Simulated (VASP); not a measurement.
AlCo:

```
Al Co
1.0
    -0.03955    2.86675    0.04411
    -0.02128    0.04411    2.87090
     5.66215   -0.07910   -0.04256
Al Co
2 2
Cartesian
  1.4128 1.5372 1.4150
  4.2180 1.3770 1.4571
  -0.0401 -0.0963 0.0905
  2.8416 -0.0258 -0.1114
```

| Property | Result |
| --- | --- |
| Program | VASP 6.6.1 |
| Task | relaxation of cell and atoms |
| Functional | PBE |
| Potentials or basis | VASP PAW PBE potentials, release 64 (Al, Co) |
| Cutoff | 600 eV |
| k mesh | 8 × 8 × 4 |
| Occupations | gaussian, width 0.2 eV |
| Spin | no spin polarisation |

At the start: pressure 1.8 GPa; volume 11.64 Å³/atom.

Question: How do energy, volume and symmetry change on relaxing?

Answer: Over 10 steps the energy falls by 62.2 meV/atom and the volume is 11.60 Å³/atom (-0.4 %); space group P1 (No. 1, to 0.1 Å) before, Pm-3m (No. 221, to 0.1 Å).

The path:
```tsv
step	energy change (eV)	largest force (eV/Å)	pressure (GPa)	volume (Å³)
1	0.0000	1.4997	1.77	46.58
2	-0.1872	0.5699	-3.17	47.42
3	-0.1974	0.3676	-4.18	47.66
4	-0.2318	0.2176	3.09	45.67
5	-0.2345	0.2151	1.48	46.07
6	-0.2474	0.1103	0.37	46.31
7	-0.2476	0.0972	0.32	46.33
8	-0.2485	0.0398	-0.31	46.50
9	-0.2485	0.0364	-0.36	46.51
10	-0.2487	0.0177	0.13	46.38
```

Final structure:
```yaml
crystal:
  lattice:
    - [0.00079, 2.85147, -0.00082]
    - [-0.00034, -0.00115, 2.85154]
    - [5.70410, 0.00167, -0.00047]
  atoms:
    - { symbol: Al, position: [0.50053, 0.49980, 0.25005] }
    - { symbol: Al, position: [0.49994, 0.50020, 0.74999] }
    - { symbol: Co, position: [0.99974, 0.00000, 0.99995] }
    - { symbol: Co, position: [0.99979, 0.00000, 0.50001] }
```

Caveat: the run has no spin polarisation.

Cost: the PBE cell relaxation behind this (4 atoms in its input) took 12 min (wall time) on one MPI rank of Intel Xeon Platinum 8375C (Ice Lake). Launch command: `mpirun -np 1 vasp_std > vasp.out`. The host was shared with other jobs, which can slow a run.
